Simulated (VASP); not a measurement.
# B2P3 (P-42_1m) in VASP: single point with PBE

Aim: the single point of B2P3 with PBE.

Program: VASP 6.6.1. These are calculated values, not measurements. Logs are shortened: lines on timing, memory, paths and dates and some standing lists are left out, and cuts for length are marked.

## 1. The cell of the first run

It takes space group P-42_1m (No. 113, tetragonal). The conventional cell has a = 6.105 Å, b = 6.105 Å, c = 3.293 Å, α = 90.00°, β = 90.00°, γ = 90.00°. B (site symmetry m) has 6 P at 1.97 to 2.36 Å within 2.6 Å. Within 3.1 Å of P (site symmetry -4) lie 4 B at 2.36 Å and 4 P at 2.41 Å. P (site symmetry m) has 4 B at 1.97 to 2.26 Å and 2 P at 2.41 Å within 2.6 Å.

The cell was built from a structure type or drawn by symmetry, and may not be a known phase.

## 2. Single point, PBE

INCAR

```
  ALGO = Normal
  EDIFF = 1E-6
  ENCUT = 500
  GGA = PE
  GGA_COMPAT = False
  ISIF = 2
  ISMEAR = 0
  LASPH = True
  LCHARG = True
  LELF = True
  LREAL = False
  LVHAR = True
  LWAVE = False
  NBANDS = 32
  NELM = 120
  PREC = Accurate
  SIGMA = 0.2
```

KPOINTS

```
k-points
0
Gamma
  3 3 4
```

POSCAR

```
B2P3
1.0
    6.1045917193      0.0000000000      0.0000000000
    0.0000000000      6.1045917193      0.0000000000
    0.0000000000      0.0000000000      3.2931420256
B P
4 6
Direct
    0.3072298582      0.8072298582      0.2471094053
    0.8072298582      0.6927701418      0.7528905947
    0.1927701418      0.3072298582      0.7528905947
    0.6927701418      0.1927701418      0.2471094053
    0.5000000000      0.5000000000      0.0000000000
    0.0000000000      0.0000000000      0.0000000000
    0.1767209588      0.6767209588      0.7394815194
    0.6767209588      0.8232790412      0.2605184806
    0.3232790412      0.1767209588      0.2605184806
    0.8232790412      0.3232790412      0.7394815194
```

Potentials or basis: VASP PAW PBE potentials, release 64 (B, P).

Command:

```console
> cat potpaw_PBE.64/B/POTCAR potpaw_PBE.64/P/POTCAR > POTCAR
> mpirun -np 1 vasp_std > vasp.out
```

OUTCAR:

```text
EDIFF = 1E-6
   ENCUT = 500
   GGA = PE
   ISIF = 2
   ISMEAR = 0
   LASPH = True
   LREAL = False
   NELM = 120
   PREC = Accurate

 ion  position               nearest neighbor table
   1  0.307  0.807  0.247-   7 1.97   7 2.02   9 2.26   8 2.26   5 2.36   6 2.36
   2  0.807  0.693  0.753-   8 1.97   8 2.02   7 2.26  10 2.26   6 2.36   5 2.36
   3  0.193  0.307  0.753-   9 1.97   9 2.02   7 2.26  10 2.26   6 2.36   5 2.36
   4  0.693  0.193  0.247-  10 1.97  10 2.02   8 2.26   9 2.26   5 2.36   6 2.36
   5  0.500  0.500  0.000-   1 2.36   2 2.36   3 2.36   4 2.36   7 2.41   8 2.41   9 2.41  10 2.41

   6  0.000  0.000  0.000-   1 2.36   2 2.36   3 2.36   4 2.36   7 2.41   8 2.41   9 2.41  10 2.41

   7  0.177  0.677  0.739-   1 1.97   1 2.02   2 2.26   3 2.26   5 2.41   6 2.41
   8  0.677  0.823  0.261-   2 1.97   2 2.02   4 2.26   1 2.26   6 2.41   5 2.41
   9  0.323  0.177  0.261-   3 1.97   3 2.02   4 2.26   1 2.26   6 2.41   5 2.41
  10  0.823  0.323  0.739-   4 1.97   4 2.02   3 2.26   2 2.26   5 2.41   6 2.41

  LATTYP: Found a simple tetragonal cell.
 ALAT       =     6.1045917193
 C/A-ratio  =     0.5394532799

  Lattice vectors:

 A1 = (   6.1045917193,   0.0000000000,   0.0000000000)
 A2 = (   0.0000000000,   6.1045917193,   0.0000000000)
 A3 = (   0.0000000000,   0.0000000000,   3.2931420256)

Analysis of symmetry for initial positions (statically):
=====================================================================
 Subroutine PRICEL returns:
 Original cell was already a primitive cell.

 Routine SETGRP: Setting up the symmetry group for a
 simple tetragonal supercell.

 Subroutine GETGRP returns: Found  8 space group operations
 (whereof  4 operations were pure point group operations)
 out of a pool of 16 trial point group operations.

The static configuration has the point symmetry S_4 .
 The point group associated with its full space group is D_2d.

Analysis of symmetry for dynamics (positions and initial velocities):
=====================================================================
 Subroutine PRICEL returns:
 Original cell was already a primitive cell.

 Routine SETGRP: Setting up the symmetry group for a
 simple tetragonal supercell.

 Subroutine GETGRP returns: Found  8 space group operations
 (whereof  4 operations were pure point group operations)
 out of a pool of 16 trial point group operations.

The dynamic configuration has the point symmetry S_4 .
 The point group associated with its full space group is D_2d.

 Subroutine INISYM returns: Found  8 space group operations
[... 107 lines left out ...]
   PSTRESS=    0.0 pullay stress
   NELECT =      42.0000    total number of electrons
   NUPDOWN=      -1.0000    fix difference up-down
   EMIN   =  10.00;   EMAX   =-10.00  energy-range for DOS
   EFERMI =   0.00;   METHOD = LEGACY
   ISMEAR =     0;   SIGMA  =   0.20  broadening in eV -4-tet -1-fermi 0-gaus
   EFERMI_NEDOS =   21; number of points for ismear=-14 and -15
   IALGO  =     38    algorithm
   IMIX   =      4    mixing-type and parameters
     AMIX     =   0.40;   BMIX     =  1.00
     AMIX_MAG =   1.60;   BMIX_MAG =  1.00
  volume/ion in A,a.u.               =      12.27        82.82
  Fermi-wavevector in a.u.,A,eV,Ry     =   1.145117  2.163958 17.841237  1.311294
  Thomas-Fermi vector in A             =   2.281807
   LORBIT       =      0    0 simple, 1 ext, 2 COOP (PROOUT), +10 PAW based schemes
   GGA     = PE    functional components
   LHFCALC =     F    Hartree Fock is set to
   AEXX    =    0.0000 exact exchange contribution
   IVDW    =     0    specifies the selected vdW correction
   LEPSILON=     F    determine dielectric tensor
   LRPA    =     F    only Hartree local field effects (RPA)
 non-spin polarized calculation
 Gauss-broadening in eV      SIGMA  =   0.20
  energy-cutoff  :      500.00
  volume of cell :      122.72
 maximum number of plane-waves:      3136
 NGX is ok and might be reduce to    48
   NGX = 23   NGY = 23   NGZ = 13

 number of electron      41.9999996 magnetization

 Free energy of the ion-electron system (eV)
  ---------------------------------------------------
  ext. energy  EPLUGINS =         0.00000000
  ---------------------------------------------------
  free energy    TOTEN  =       -53.33132553 eV

  energy without entropy =      -53.26460429  energy(sigma->0) =      -53.29796491

 E-fermi :   8.2893     XC(G=0): -11.0848

 val. band max:        8.2797828190   @ k =   0.0000   0.0000   0.0000
 cond. band min:       8.2939677245   @ k =   0.3333   0.3333   0.5000
 fundamental gap:      0.0141849054
 Fermi energy:         8.2892797328

 k-point     1 :       0.0000    0.0000    0.0000
  band No.  band energies     occupation
      1      -8.0755      2.00000
      2      -5.1771      2.00000
      3      -5.1771      2.00000
      4      -4.7923      2.00000
      5      -3.6595      2.00000
      6      -1.0149      2.00000
[... 304 lines left out ...]
     31      14.5996      0.00000
     32      14.6874      0.00000

------------------------ aborting loop because EDIFF is reached ----------------------------------------

  FORCE on cell =-STRESS in cart. coord.  units (eV):
  Direction    XX          YY          ZZ          XY          YZ          ZX
  --------------------------------------------------------------------------------------
  -------------------------------------------------------------------------------------
  Total       -0.3490989     -0.3490989      0.1106238      0.0000000     -0.0000000      0.0000000
  in kB       -4.5575907     -4.5575907      1.4442264      0.0000000     -0.0000000      0.0000000
  external PRESSURE =      -2.5569850 kB  Pullay stress =       0.0000000 kB

 VOLUME and BASIS-vectors are now :
 -----------------------------------------------------------------------------
  energy-cutoff  :      500.00
  volume of cell :      122.72
      direct lattice vectors                 reciprocal lattice vectors
     6.104591719  0.000000000  0.000000000     0.163811119  0.000000000  0.000000000
     0.000000000  6.104591719  0.000000000     0.000000000  0.163811119  0.000000000
     0.000000000  0.000000000  3.293142026     0.000000000  0.000000000  0.303661364

 POSITION                                       TOTAL-FORCE (eV/Angst)
 -----------------------------------------------------------------------------------
      1.87551      4.92781      0.81377        -0.021807     -0.021807     -0.035318
      4.92781      4.22908      2.47938        -0.021807      0.021807      0.035318
      1.17678      1.87551      2.47938         0.021807     -0.021807      0.035318
      4.22908      1.17678      0.81377         0.021807      0.021807     -0.035318
      3.05230      3.05230      0.00000        -0.000000      0.000000      0.000000
      0.00000      0.00000      0.00000        -0.000000      0.000000      0.000000
      1.07881      4.13111      2.43522         0.027128      0.027128     -0.028701
      4.13111      5.02578      0.85792         0.027128     -0.027128      0.028701
      1.97349      1.07881      0.85792        -0.027128      0.027128      0.028701
      5.02578      1.97349      2.43522        -0.027128     -0.027128     -0.028701
 -----------------------------------------------------------------------------------
    total drift:                                0.000000      0.000000     -0.000000

  FREE ENERGIE OF THE ION-ELECTRON SYSTEM (eV)
  ---------------------------------------------------
  free  energy   TOTEN  =       -53.3313255298 eV

  energy  without entropy=      -53.2646042861  energy(sigma->0) =      -53.29796491
```

OSZICAR:

```text
N       E                     dE             d eps       ncg     rms          rms(c)
DAV:   1     0.123101000638E+03    0.12310E+03   -0.18180E+04   576   0.113E+03
DAV:   2    -0.448674190760E+02   -0.16797E+03   -0.16013E+03   704   0.193E+02
DAV:   3    -0.545168818126E+02   -0.96495E+01   -0.94520E+01   776   0.421E+01
DAV:   4    -0.546753212542E+02   -0.15844E+00   -0.15799E+00   768   0.586E+00
DAV:   5    -0.546779041480E+02   -0.25829E-02   -0.25825E-02   744   0.722E-01    0.153E+01
DAV:   6    -0.534738485946E+02    0.12041E+01   -0.23794E+00   696   0.605E+00    0.888E+00
DAV:   7    -0.533444948191E+02    0.12935E+00   -0.68387E-01   784   0.328E+00    0.214E+00
DAV:   8    -0.533301681741E+02    0.14327E-01   -0.79088E-02   704   0.122E+00    0.487E-01
DAV:   9    -0.533309643234E+02   -0.79615E-03   -0.48974E-03   720   0.349E-01    0.184E-01
DAV:  10    -0.533312469793E+02   -0.28266E-03   -0.40835E-04   712   0.949E-02    0.485E-02
DAV:  11    -0.533313180759E+02   -0.71097E-04   -0.10233E-04   704   0.497E-02    0.195E-02
DAV:  12    -0.533313220915E+02   -0.40156E-05   -0.79033E-06   752   0.136E-02    0.127E-02
DAV:  13    -0.533313253933E+02   -0.33018E-05   -0.50331E-06   688   0.101E-02    0.343E-03
DAV:  14    -0.533313255298E+02   -0.13648E-06   -0.25578E-07   488   0.239E-03
   1 F= -.53331326E+02 E0= -.53297965E+02  d E =-.667212E-01
```

Wall time 58 s (1 thread of Intel Xeon 8259CL, shared host); peak memory 0.23 GiB.

Results:

| Quantity | Value |
| --- | --- |
| Free energy | -53.3313 eV |
| Pressure | -0.3 GPa |
| Largest force | 0.048 eV/Å |
| Band gap on the k mesh | zero (bands 21 and 22 overlap by 1.83 eV) |

Forces in eV/Å, atoms in the order of the input:
```
B   -0.022 -0.022 -0.035
B   -0.022  0.022  0.035
B    0.022 -0.022  0.035
B    0.022  0.022 -0.035
P    0.000  0.000  0.000
P    0.000  0.000  0.000
P    0.027  0.027 -0.029
P    0.027 -0.027  0.029
P   -0.027  0.027  0.029
P   -0.027 -0.027 -0.029
```

Stress tensor (GPa, compression positive):
```
-0.46  0.00  0.00
 0.00 -0.46  0.00
 0.00  0.00  0.14
```

Levels at points of the mesh, in eV from the Fermi level:
```tsv
k point	band 18	band 19	band 20	band 21	band 22	band 23	band 24	band 25
(0.00, 0.00, 0.00)	-1.82	-0.97	-0.97	-0.01	0.40	1.83	1.84	1.84
(0.00, 0.00, 0.50)	-2.00	0.01	0.01	1.46	1.75	1.99	1.99	2.01
```

Caveat: the k points lie up to 0.48 Å⁻¹ apart, too coarse for converged energies and pressures of a metal.
